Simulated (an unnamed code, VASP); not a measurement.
## Two plane-wave programs on TlSi

```xyz
2
Lattice="3.5302 0.0000 0.0000 0.0000 3.5302 0.0000 0.0000 0.0000 3.5302" Properties=species:S:1:pos:R:3 pbc="T T T"
Tl    0.0000    0.0000    0.0000
Si    1.7651    1.7651    1.7651
```

Alike in both runs: task single point; functional PBE; k mesh 5 × 5 × 5; no spin polarisation.

```csv
,VASP,unnamed code
version,VASP 6.6.1,unnamed code
potentials or method,"VASP PAW PBE potentials, release 64 (Tl_d, Si), cutoff 500 eV",PAW plane waves
occupations,"fermi-dirac, width 0.1 eV",fermi-dirac
valence electrons in the cell,17,17
```

```csv
,VASP,unnamed code,unnamed code less VASP
gap on the k mesh at the Fermi level (eV),none,none,-
pressure (GPa),2.8,2.8,+0.05
```

A gap of «none» marks a metal or a gap that the smearing closes.

Neither program's run includes spin-orbit coupling.
